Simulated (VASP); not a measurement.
Runs of VASP 6.6.1 on Br. The structure is that of space group Immm (No. 71), or close to it. The cells are those of the table. 

```csv
task,level,cell,cutoff (eV),gap on the mesh (eV),pressure (GPa),relaxed volume (Å³/atom)
single point,PBEsol+D3(BJ),"a = 3.929 Å, angles 142.3, 130.3, 64.1°, 1 atom",520,none,(a),-
single point,PBEsol+D3(BJ),"a = 4.173 Å, angles 144.1, 131.3, 62.0°, 1 atom",520,none,-1.9,-
relaxation of cell and atoms,PBEsol+D4,"relaxed from a = 4.173 Å, angles 144.1, 131.3, 62.0°, 1 atom",600,none,0.0,28.45
relaxation of cell and atoms,PBEsol+D3(BJ),"relaxed from a = 4.173 Å, angles 144.1, 131.3, 62.0°, 1 atom",600,none,0.0,27.71
single point,PBEsol+D3(BJ),"a = 3.908 Å, angles 142.1, 130.1, 64.3°, 1 atom",520,none,0.0,-
single point,PBEsol+D4,"a = 3.964 Å, angles 142.6, 130.6, 63.6°, 1 atom",520,none,0.0,-
```

Alike in all rows: potentials or basis VASP PAW PBE potentials, release 64 (Br); no spin polarisation; k mesh 13 × 13 × 13; smearing fermi-dirac 0.05 eV.

Q: Estimate the missing entries.

A: (a) -0.1.

Caveats: the PAW data sets were made with another functional, which shifts forces and pressure a little; an odd number of electrons without spin polarisation forces a metal; a magnetic or distorted state may lie lower; three body term missing (at least some runs).

A k mesh can miss the band edges, and the runs leave out spin-orbit coupling on Br.

A gap of «none» marks levels without a gap at the run's occupations.

Wall time of the runs: PBEsol+D4 single point, 47 s; PBEsol+D3(BJ) single point (3 runs), 41 to 51 s each; PBEsol+D3(BJ) cell relaxation, 6 min; PBEsol+D4 cell relaxation, 9.2 min. They ran on one MPI rank of Intel Xeon 6975P-C (Granite Rapids). Launch command: `mpirun -np 1 vasp_std > vasp.out`. This isn't a like-for-like benchmark. The hosts were shared, so the times are rough.
